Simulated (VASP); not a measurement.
# Zn (P6_3/mmc) in VASP: single point with PBE

Aim: the single point of Zn with PBE.

Everything below comes from runs of VASP 6.6.1. Logs are shortened: lines on timing, memory, paths and dates and some standing lists are left out, and cuts for length are marked.

## Step 1: The cell of the first run

The structure is hexagonal, space group P6_3/mmc (No. 194). Conventional cell: a = 3.369 Å, b = 3.369 Å, c = 5.655 Å, α = 90.00°, β = 90.00°, γ = 120.00°. Within 4.4 Å of Zn (site symmetry -6m2) lie 12 Zn at 3.37 to 3.43 Å.

## Step 2: Single point, PBE (Hg replaced by Zn, lengths x 0.955, strained)

Input file INCAR:

```
SYSTEM = Zn
PREC = Accurate
ENCUT = 520
EDIFF = 1E-6
ISMEAR = 0
SIGMA = 0.1
LREAL = .False.
LASPH = .True.
NELM = 60
ALGO = Fast
ISIF = 2
LWAVE = .False.
LCHARG = .False.
GGA = PE
NBANDS = 19
```

Input file KPOINTS:

```
Automatic mesh
0
Gamma
  15 15 8
  0 0 0
```

Input file POSCAR:

```
Zn
1.0
    3.3689576097      0.0000000000      0.0000000000
   -1.6844788048      2.9176028743      0.0000000000
    0.0000000000      0.0000000000      5.6546491138
Zn
2
Direct
    0.6666666700      0.3333333300      0.7500000000
    0.3333333300      0.6666666700      0.2500000000
```

Potentials or basis: VASP PAW PBE potentials, release 64 (Zn).

On the command line:

```console
$ cat potpaw_PBE.64/Zn/POTCAR > POTCAR
$ mpirun -np 1 vasp_std > vasp.out
```

OUTCAR:

```text
SYSTEM = Zn
   PREC = Accurate
   ENCUT = 520
   EDIFF = 1E-6
   ISMEAR = 0
   LREAL = .False.
   LASPH = .True.
   NELM = 60
   ISIF = 2
   GGA = PE

 ion  position               nearest neighbor table
   1  0.667  0.333  0.750-
   2  0.333  0.667  0.250-

  LATTYP: Found a hexagonal cell.
 ALAT       =     3.3689576097
 C/A-ratio  =     1.6784565937

  Lattice vectors:

 A1 = (   3.3689576097,   0.0000000000,   0.0000000000)
 A2 = (  -1.6844788048,   2.9176028743,   0.0000000000)
 A3 = (   0.0000000000,   0.0000000000,   5.6546491138)

Analysis of symmetry for initial positions (statically):
=====================================================================
 Subroutine PRICEL returns:
 Original cell was already a primitive cell.

 Routine SETGRP: Setting up the symmetry group for a
 hexagonal supercell.

 Subroutine GETGRP returns: Found 24 space group operations
 (whereof 12 operations were pure point group operations)
 out of a pool of 24 trial point group operations.

The static configuration has the point symmetry D_3d.
 The point group associated with its full space group is D_6h.

Analysis of symmetry for dynamics (positions and initial velocities):
=====================================================================
 Subroutine PRICEL returns:
 Original cell was already a primitive cell.

 Routine SETGRP: Setting up the symmetry group for a
 hexagonal supercell.

 Subroutine GETGRP returns: Found 24 space group operations
 (whereof 12 operations were pure point group operations)
 out of a pool of 24 trial point group operations.

The dynamic configuration has the point symmetry D_3d.
 The point group associated with its full space group is D_6h.

 Subroutine INISYM returns: Found 24 space group operations
 (whereof 12 operations are pure point group operations),
 and found     1 'primitive' translations

----------------------------------------------------------------------------------------

                                     Primitive cell

  volume of cell :      55.5811

  direct lattice vectors                    reciprocal lattice vectors
     3.368957610  0.000000000  0.000000000     0.296827718  0.171373563  0.000000000
    -1.684478805  2.917602874  0.000000000     0.000000000  0.342747126  0.000000000
     0.000000000  0.000000000  5.654649114     0.000000000  0.000000000  0.176845633

  length of vectors
     3.368957610  3.368957610  5.654649114     0.342747126  0.342747126  0.176845633

  position of ions in fractional coordinates (direct lattice)
     0.666666670  0.333333330  0.750000000
     0.333333330  0.666666670  0.250000000

  ion indices of the primitive-cell ions
   primitive index   ion index
                 1           1
                 2           2

----------------------------------------------------------------------------------------

 KPOINTS: Automatic mesh

Automatic generation of k-mesh.
 Grid dimensions read from file:
 generate k-points for:   15   15    8

 Generating k-lattice:

  Cartesian coordinates                     Fractional coordinates (reciprocal lattice)
     0.019788515  0.011424904  0.000000000     0.066666667  0.000000000  0.000000000
     0.000000000  0.022849808  0.000000000     0.000000000  0.066666667  0.000000000
     0.000000000  0.000000000  0.022105704     0.000000000  0.000000000  0.125000000

  Length of vectors
     0.022849808  0.022849808  0.022105704

  Shift w.r.t. Gamma in fractional coordinates (k-lattice)
     0.000000000  0.000000000  0.000000000

 Subroutine IBZKPT returns following result:
 ===========================================

 Found    135 irreducible k-points:

 Following reciprocal coordinates:
            Coordinates               Weight
  0.000000  0.000000  0.000000      1.000000
  0.066667  0.000000  0.000000      6.000000
  0.133333  0.000000  0.000000      6.000000
  0.200000 -0.000000  0.000000      6.000000
  0.266667  0.000000  0.000000      6.000000
  0.333333  0.000000  0.000000      6.000000
[... 16 lines left out ...]
  0.333333  0.200000  0.000000     12.000000
  0.400000  0.200000  0.000000      6.000000
 [... further k-points ...]
   k-points           NKPTS =    135   k-points in BZ     NKDIM =    135   number of bands    NBANDS=     19
   number of dos      NEDOS =    301   number of ions     NIONS =      2
   total plane-waves  NPLWV =  32928
   dimension x,y,z NGX =    28 NGY =   28 NGZ =   42
   dimension x,y,z NGXF=    56 NGYF=   56 NGZF=   84
   ions per type =               2
   NGX,Y,Z   is equivalent  to a cutoff of  13.82, 13.82, 12.35 a.u.
   NGXF,Y,Z  is equivalent  to a cutoff of  27.63, 27.63, 24.70 a.u.
 SYSTEM =  Zn
   PREC   = accura    normal or accurate (medium, high low for compatibility)
   ISTART =      0    job   : 0-new  1-cont  2-samecut
   ICHARG =      2    charge: 1-file 2-atom 10-const
   ISPIN  =      1    spin polarized calculation?
   LNONCOLLINEAR =      F non collinear calculations
   LSORBIT =      F    spin-orbit coupling
   LASPH  =      T    aspherical Exc in radial PAW
   ENCUT  =  520.0 eV  38.22 Ry    6.18 a.u.   6.26  6.26 10.51*2*pi/ulx,y,z
   NELM   =     60;   NELMIN=  2; NELMDL= -5     # of ELM steps
   EDIFF  = 0.1E-05   stopping-criterion for ELM
   LREAL  =      F    real-space projection
   EDIFFG = 0.1E-04   stopping-criterion for IOM
   NSW    =      0    number of steps for IOM
   IBRION =     -1    ionic relax: 0-MD 1-quasi-New 2-CG
   NFREE  =      0    steps in history (QN), initial steepest desc. (CG)
   ISIF   =      2    stress and relaxation
   ISYM   =      2    0-nonsym 1-usesym 2-fastsym
   POTIM  = 0.5000    time-step for ionic-motion
   TEBEG  =    0.0;   TEEND  =   0.0 temperature during run
   PSTRESS=    0.0 pullay stress
   NELECT =      24.0000    total number of electrons
   NUPDOWN=      -1.0000    fix difference up-down
   EMIN   =  10.00;   EMAX   =-10.00  energy-range for DOS
   EFERMI =   0.00;   METHOD = LEGACY
   ISMEAR =     0;   SIGMA  =   0.10  broadening in eV -4-tet -1-fermi 0-gaus
   EFERMI_NEDOS =   21; number of points for ismear=-14 and -15
   IALGO  =     68    algorithm
   IMIX   =      4    mixing-type and parameters
     AMIX     =   0.40;   BMIX     =  1.00
     AMIX_MAG =   1.60;   BMIX_MAG =  1.00
  volume/ion in A,a.u.               =      27.79       187.54
  Fermi-wavevector in a.u.,A,eV,Ry     =   1.237379  2.338307 20.831977  1.531107
  Thomas-Fermi vector in A             =   2.371949
   LORBIT       =      0    0 simple, 1 ext, 2 COOP (PROOUT), +10 PAW based schemes
   GGA     = PE    functional components
   LHFCALC =     F    Hartree Fock is set to
   AEXX    =    0.0000 exact exchange contribution
   IVDW    =     0    specifies the selected vdW correction
   LEPSILON=     F    determine dielectric tensor
   LRPA    =     F    only Hartree local field effects (RPA)
 non-spin polarized calculation
 RMM-DIIS sequential band-by-band and
 Gauss-broadening in eV      SIGMA  =   0.10
  energy-cutoff  :      520.00
  volume of cell :       55.58
 maximum number of plane-waves:      1521
 NGX is ok and might be reduce to    28

 number of electron      24.0000004 magnetization

 Free energy of the ion-electron system (eV)
  ---------------------------------------------------
  ext. energy  EPLUGINS =         0.00000000
  ---------------------------------------------------
  free energy    TOTEN  =        -1.04624973 eV

  energy without entropy =       -1.04284944  energy(sigma->0) =       -1.04454958

 E-fermi :  -0.2825     XC(G=0):  -8.6991

 val. band max:       -0.3059933881   @ k =   0.3333   0.0667   0.0000
 cond. band min:      -0.2590147155   @ k =   0.4667   0.0667   0.5000
 fundamental gap:      0.0469786726
 Fermi energy:        -0.2824718111

 k-point     1 :       0.0000    0.0000    0.0000
  band No.  band energies     occupation
      1      -6.8755      2.00000
      2      -6.7507      2.00000
      3      -6.7194      2.00000
      4      -6.7194      2.00000
      5      -6.6993      2.00000
      6      -6.6993      2.00000
[... 11 lines left out ...]
     18      11.1167      0.00000
     19      12.9891      0.00000

 k-point     2 :       0.0667    0.0000    0.0000
  band No.  band energies     occupation
      1      -6.8651      2.00000
      2      -6.7493      2.00000
      3      -6.7180      2.00000
      4      -6.7111      2.00000
      5      -6.7023      2.00000
      6      -6.6916      2.00000
[... 11 lines left out ...]
     18      11.3291      0.00000
     19      13.1142      0.00000

 k-point     3 :       0.1333    0.0000    0.0000
  band No.  band energies     occupation
      1      -6.8414      2.00000
      2      -6.7542      2.00000
      3      -6.7192      2.00000
      4      -6.7003      2.00000
      5      -6.6874      2.00000
      6      -6.6724      2.00000
[... 11 lines left out ...]
     18      11.3271      0.00000
     19      11.8624      0.00000

 k-point     4 :       0.2000   -0.0000    0.0000
  band No.  band energies     occupation
      1      -6.8293      2.00000
      2      -6.7550      2.00000
      3      -6.7297      2.00000
      4      -6.7027      2.00000
      5      -6.6780      2.00000
      6      -6.6759      2.00000
[... 11 lines left out ...]
     18      10.7219      0.00000
     19      10.9340      0.00000

 k-point     5 :       0.2667    0.0000    0.0000
  band No.  band energies     occupation
      1      -6.8427      2.00000
      2      -6.7710      2.00000
      3      -6.7423      2.00000
      4      -6.7103      2.00000
      5      -6.6901      2.00000
      6      -6.6461      2.00000
[... 11 lines left out ...]
     18       9.9388      0.00000
     19      10.4347      0.00000
[... 334 lines left out ...]
      2      -6.7833      2.00000
      3      -6.7781      2.00000
      4      -6.7202      2.00000
      5      -6.6824      2.00000
      6      -6.6480      2.00000
[... 11 lines left out ...]
     18       7.7074      0.00000
     19       9.7433      0.00000

 k-point    22 :       0.2667    0.2000    0.0000
  band No.  band energies     occupation
      1      -6.8043      2.00000
      2      -6.8020      2.00000
      3      -6.7670      2.00000
      4      -6.7243      2.00000
      5      -6.6697      2.00000
      6      -6.6637      2.00000
[... 11 lines left out ...]
     18       6.6521      0.00000
     19       8.9857      0.00000

 k-point    23 :       0.3333    0.2000    0.0000
  band No.  band energies     occupation
      1      -6.8217      2.00000
      2      -6.8128      2.00000
      3      -6.7581      2.00000
      4      -6.7225      2.00000
      5      -6.6785      2.00000
      6      -6.6579      2.00000
[... 11 lines left out ...]
     18       6.3093      0.00000
     19       8.6062      0.00000

 k-point    24 :       0.4000    0.2000    0.0000
  band No.  band energies     occupation
      1      -6.8278      2.00000
      2      -6.8168      2.00000
      3      -6.7560      2.00000
      4      -6.7201      2.00000
      5      -6.6855      2.00000
      6      -6.6504      2.00000
[... 11 lines left out ...]
     18       6.2210      0.00000
     19       8.4914      0.00000

 [... further k-points ...]

------------------------ aborting loop because EDIFF is reached ----------------------------------------

  FORCE on cell =-STRESS in cart. coord.  units (eV):
  Direction    XX          YY          ZZ          XY          YZ          ZX
  --------------------------------------------------------------------------------------
  -------------------------------------------------------------------------------------
  Total       -1.8143539     -1.8143539     -1.9784296     -0.0000000      0.0000000      0.0000000
  in kB      -52.3004219    -52.3004219    -57.0300551     -0.0000000      0.0000000      0.0000000
  external PRESSURE =     -53.8769663 kB  Pullay stress =       0.0000000 kB

 VOLUME and BASIS-vectors are now :
 -----------------------------------------------------------------------------
  energy-cutoff  :      520.00
  volume of cell :       55.58
      direct lattice vectors                 reciprocal lattice vectors
     3.368957610  0.000000000  0.000000000     0.296827718  0.171373563  0.000000000
    -1.684478805  2.917602874  0.000000000     0.000000000  0.342747126  0.000000000
     0.000000000  0.000000000  5.654649114     0.000000000  0.000000000  0.176845633

 POSITION                                       TOTAL-FORCE (eV/Angst)
 -----------------------------------------------------------------------------------
      1.68448      0.97253      4.24099         0.000000     -0.000000      0.000000
     -0.00000      1.94507      1.41366        -0.000000      0.000000      0.000000
 -----------------------------------------------------------------------------------
    total drift:                               -0.000001      0.000001     -0.000000

  FREE ENERGIE OF THE ION-ELECTRON SYSTEM (eV)
  ---------------------------------------------------
  free  energy   TOTEN  =        -1.0462497284 eV

  energy  without entropy=       -1.0428494388  energy(sigma->0) =       -1.04454958
```

It took 3.3 min on 1 thread of Oxide Virtual Turin-like, shared host; peak memory 0.21 GiB.

Results:

```
Free energy            : -1.0462 eV
Pressure               : -5.4 GPa
Band gap on the k mesh : zero (bands 12 and 13 overlap by 1.07 eV)
```

Caveat: the cell differs from its parent crystal (Hg replaced by Zn, lengths x 0.955, strained); the cell stands under tension.

The gap in the log of VASP goes by the Fermi energy; the results here count the filled bands.